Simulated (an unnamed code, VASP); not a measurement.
**One calculation of V, two programs**

File INCAR:

```
ALGO = Normal
EDIFF = 1E-6
ENCUT = 520
GGA = CA
ISIF = 2
ISMEAR = 0
LASPH = True
LCHARG = False
LREAL = False
LWAVE = False
NBANDS = 12
NELM = 60
PREC = Accurate
SIGMA = 0.6
```

File KPOINTS:

```
k-points
0
Gamma
  15 15 15
```

Contents of POSCAR:

```
V
1.0
   -1.4636513664      1.4636513664      1.4636513664
    1.4636513664     -1.4636513664      1.4636513664
    1.4636513664      1.4636513664     -1.4636513664
V
1
Direct
    0.0000000000      0.0000000000      0.0000000000
```

Input for the unnamed code:

```yaml
crystal:
  lattice:
    - [-1.4636513664, 1.4636513664, 1.4636513664]
    - [1.4636513664, -1.4636513664, 1.4636513664]
    - [1.4636513664, 1.4636513664, -1.4636513664]
  atoms:
    - { symbol: V, position: [0.0, 0.0, 0.0] }
hamiltonian:
  xc: lda
  pseudopotentials:
    kind: paw
    paw:
      V: "pseudopotentials/V.paw"
basis:
  ecutwfc: 420
  fft_grid_basis: typed
kpoints:
  mp_grid: { grid: [15, 15, 15], shift: [0, 0, 0] }
magnetization:
  spin_polarized: false
scf:
  occupations: { method: gaussian, width: 0.6 }
  lower_state_search: "off"
output:
  stress: true
```

Alike in both runs: task single point; functional LDA; k mesh 15 × 15 × 15; occupations gaussian, width 0.6 eV; no spin polarisation.

```csv
,VASP,unnamed code
version,VASP 6.6.1,unnamed code
potentials or method,"VASP PAW LDA potentials, release 64 (V_sv), cutoff 520 eV","plane waves (420 eV) with PAW, scalar-relativistic"
valence electrons in the cell,13,13
```

|  | VASP | unnamed code | unnamed code less VASP |
| --- | --- | --- | --- |
| pressure (GPa) | 2.0 | 1.5 | -0.51 |

LDA's correlation is that of Perdew and Zunger in VASP and of Perdew and Wang (1992) in the unnamed code.

Run times:

|  | unnamed code | VASP |
| --- | --- | --- |
| wall time | 0.57 s | not given |
| run on | 2 threads | 1 core |
| processor | Arm Neoverse V2 | Intel Xeon 6975P-C |
| launch command | `dft run input.yaml --threads 2 --pin off --max-ram 5120MiB --backend cpu --events-out ev --progress --plain --runs-dir out` | `mpirun -np 1 vasp_std > vasp.out` |

Each time is that of a single run on a shared host, so it is rough. A run may also have computed things that aren't shown. The unnamed code was a development build. These times show the scale of the cost.
